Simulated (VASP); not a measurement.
Write the native input for VASP 6.6.1 that does the following.

| Property | Result |
| --- | --- |
| Task | single point |
| Functional | PBE |
| Dispersion | D3(BJ) |
| Potentials or basis | VASP PAW PBE potentials, release 64 (S, Zr_sv) |
| Cutoff | 400 eV |
| k mesh | 12 × 12 × 1 |
| Occupations | gaussian, width 0.04 eV |
| Spin | no spin polarisation |
| Dipole correction | yes |
| Further INCAR settings | ALGO = Normal; EDIFF = 1e-06; NBANDS = 19; NELMDL = -8 |

The structure of ZrS2 lies in POSCAR:

```
ZrS2
1.0
    3.6644076174      0.0000000000      0.0000000000
   -1.8322038087      3.1734700865      0.0000000000
    0.0000000000      0.0000000000     24.0600000000
S Zr
2 1
Direct
    0.0000000000      0.0000000000      0.5630611892
    0.3333333333      0.6666666667      0.6835174929
    0.6666666667      0.3333333333      0.6232594538
```

These files were run (other wordings do the same):

INCAR

```
SYSTEM = ZrS2
  PREC = Accurate
  ENCUT = 400
  EDIFF = 1E-6
  ISMEAR = 0
  SIGMA = 0.04
  LREAL = .FALSE.
  LASPH = .TRUE.
  NELM = 120
  ALGO = Normal
  ISIF = 2
  LWAVE = .FALSE.
  LCHARG = .TRUE.
  LDIPOL = .TRUE.
  IDIPOL = 3
  DIPOL = 0.5 0.5 0.623
  GGA = PE
  IVDW = 12
  LELF = .TRUE.
  LVHAR = .TRUE.
  LVACPOTAV = .TRUE.
  NBANDS = 19
  GGA_COMPAT = .FALSE.
  NELMDL = -8
```

KPOINTS

```
regular mesh
0
G
  12 12 1
  0 0 0
```

Potentials or basis: VASP PAW PBE potentials, release 64 (S, Zr_sv).

Run with:

```sh
$ cat potpaw_PBE.64/S/POTCAR potpaw_PBE.64/Zr_sv/POTCAR > POTCAR
$ mpirun -np 1 vasp_std > vasp.out
```

Results of the run:

| Quantity | Value |
| --- | --- |
| Largest force | 0.040 eV/Å |
| Band gap on the k mesh | 1.16 eV (least direct gap 1.69 eV) |
| Dispersion energy per atom | -0.244 eV |
| Ionisation potential of the upper face | 6.43 eV |

Wall time 95 s on 1 thread of Intel(R) Xeon(R) Processor (Emerald Rapids), with other jobs on the host, peak memory 0.32 GiB.
